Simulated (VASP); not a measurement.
A run of VASP 6.6.1 is set up as follows.

Contents of INCAR:

```
PREC     = Accurate       # precision mode
ENCUT    = 520            # plane-wave cutoff, eV
EDIFF    = 1E-6           # SCF threshold, eV
ISMEAR   = -1             # smearing method
SIGMA    = 0.05           # smearing width, eV
LREAL    = F              # projectors in reciprocal space
LASPH    = T              # aspherical terms in the spheres
NELM     = 150            # most SCF steps
ALGO     = Normal         # electronic algorithm
ISIF     = 2              # what is computed and relaxed
LWAVE    = F              # write WAVECAR
LCHARG   = F              # write CHGCAR
ISPIN    = 2              # spin polarisation
MAGMOM   = 2.56 2.56      # initial moments
LORBIT   = 11             # projections on sites
LMAXMIX  = 4              # l up to which the mixer works
GGA      = PE             # functional
NBANDS   = 19             # bands
```

KPOINTS

```
Automatic mesh
0
Gamma
  23 23 12
```

The input POSCAR:

```
Fe
1.0
    2.5176572888      0.0000000000      0.0000000000
   -1.2588286444      2.1803551701      0.0000000000
    0.0000000000      0.0000000000      4.3745395415
Fe
2
Direct
    0.3333333333      0.6666666667      0.2500000000
    0.6666666667      0.3333333333      0.7500000000
```

Potentials or basis: VASP PAW PBE potentials, release 64 (Fe).

Command:

```sh
$ cat potpaw_PBE.64/Fe/POTCAR > POTCAR
$ mpirun -np 1 vasp_std > vasp.out
```

(1) Predict the pressure.

(2) What does it give for the site moments?

(3) Estimate the net moment.

## Answers

(1) 0.4 GPa.

(2) Fe +2.55 μB.

(3) 5.12 μB per cell.

Timing: the PBE single point behind this (2 atoms in its input) took 3.1 min on one MPI rank of Intel Xeon 6975P-C (Granite Rapids). The host was shared with other jobs.
